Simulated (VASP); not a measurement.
A run of VASP 6.6.1 is set up as follows.

File INCAR:

```
SYSTEM = Mg2Ge
ALGO = Normal ; EDIFF = 1E-8
ENCUT = 660 ; GGA_COMPAT = .FALSE.
IBRION = 6 ; ISIF = 3
ISMEAR = 0 ; LASPH = .TRUE.
LCHARG = .FALSE. ; LMIXTAU = .TRUE.
LREAL = .FALSE. ; LWAVE = .FALSE.
METAGGA = R2SCAN ; NELM = 120
NFREE = 2 ; NSW = 1
POTIM = 0.015 ; PREC = Accurate
SIGMA = 0.01
```

The input KPOINTS:

```
k-points
0
G
  6 6 6
  0 0 0
```

The input POSCAR:

```
Mg2Ge
1.0
    0.0000000000      2.9924847700      2.9924847700
    2.9924847700      0.0000000000      2.9924847700
    2.9924847700      2.9924847700      0.0000000000
Mg Ge
2 1
Direct
    0.2500000000      0.2500000000      0.2500000000
    0.7500000000      0.7500000000      0.7500000000
    0.0000000000      0.0000000000      0.0000000000
```

Potentials or basis: VASP PAW PBE potentials, release 64 (Mg, Ge_d).

Launch:

```bash
$ cat potpaw_PBE.64/Mg/POTCAR potpaw_PBE.64/Ge_d/POTCAR > POTCAR
$ mpirun -np 1 vasp_std > vasp.out
```

(1) What does it give for the elastic constants C11, C12, C44?

(2) Estimate the Voigt bulk modulus.

(3) Estimate the highest phonon frequency at Γ.

Results:

(1) 197, 67, 73 GPa.

(2) 111 GPa.

(3) 329 cm⁻¹.

Pressure term: the cell is under a pressure of 14.7 GPa, the mean of the first three numbers on the first "in kB" line of OUTCAR. By the convention of its IBRION = 6 tables, VASP leaves the pressure out of the nine constants of the upper-left block (C11, C12, …, C33). The slopes of stress against strain, which give the moduli and decide stability, include it. So 14.7 GPa was added to those nine, and the others, such as C44, are unchanged. That makes C11 197 GPa in place of 182, and the Voigt bulk modulus 111 GPa in place of 96.

Caveat: the cell is under stress, which shifts elastic constants; the PAW data sets were made with another functional, which shifts forces and pressure a little.

Cost: the r2SCAN elastic-constant run behind this (3 atoms in its input) took 1.7 h of wall time on one MPI rank of virtual AMD Turin. The host was shared with other jobs, which can slow a run.
